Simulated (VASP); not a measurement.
# LuPbSe3Br: single point with PBE

Crystal: LuPbSe3Br.

```
CELL_PARAMETERS angstrom
5.42491 0.00000 0.00000
-2.71246 4.69811 0.00000
0.00000 0.00000 7.67745
ATOMIC_POSITIONS crystal
Lu 0.66667 0.33333 0.50000
Pb 0.00000 0.00000 0.50000
Se 0.66667 0.33333 0.17109
Se 0.66667 0.33333 0.82891
Se 0.33333 0.66667 0.50000
Br 0.00000 0.00000 0.00000
```

The cell was generated, and may not be a known phase.

```
Program                : VASP 6.6.1
Task                   : single point
Functional             : PBE
Potentials or basis    : VASP PAW PBE potentials, release 64 (Lu, Pb_d, Se, Br)
Cutoff                 : 600 eV
k mesh                 : 3 × 3 × 2
Occupations            : gaussian, width 0.15 eV
Spin                   : no spin polarisation
Dipole correction      : no
Further INCAR settings : ALGO = Normal; EDIFF = 1e-06; NBANDS = 41
```

The pressure is 0.6 GPa, the largest force is 0.051 eV/Å and the band gap on the k mesh is zero (bands 32 and 33 overlap by 0.81 eV).

Forces on the atoms (eV/Å):
```
Lu   0.000  0.000  0.000
Pb   0.000  0.000  0.000
Se   0.000  0.000 -0.051
Se   0.000  0.000  0.051
Se   0.000  0.000  0.000
Br   0.000  0.000  0.000
```

Stress tensor (GPa, compression positive):
```
0.81 0.00 0.00
0.00 0.81 0.00
0.00 0.00 0.12
```

Levels at points of the mesh, in eV from the Fermi level:
| k point | band 29 | band 30 | band 31 | band 32 | band 33 | band 34 | band 35 | band 36 |
| --- | --- | --- | --- | --- | --- | --- | --- | --- |
| (0.00, 0.00, 0.00) | -1.08 | -1.08 | -0.51 | -0.51 | 0.93 | 0.93 | 1.36 | 2.81 |
| (0.00, 0.00, 0.50) | -0.89 | -0.89 | -0.65 | -0.65 | -0.51 | 1.30 | 1.30 | 1.72 |

Wall time 2.1 min on 1 thread of Intel Xeon 8481C, with other jobs on the host, peak memory 0.43 GiB.

Caveat: the k points lie up to 0.45 Å⁻¹ apart, too coarse for converged energies and pressures of a metal; spin-orbit coupling is left out, which moves the levels of the heavy elements.
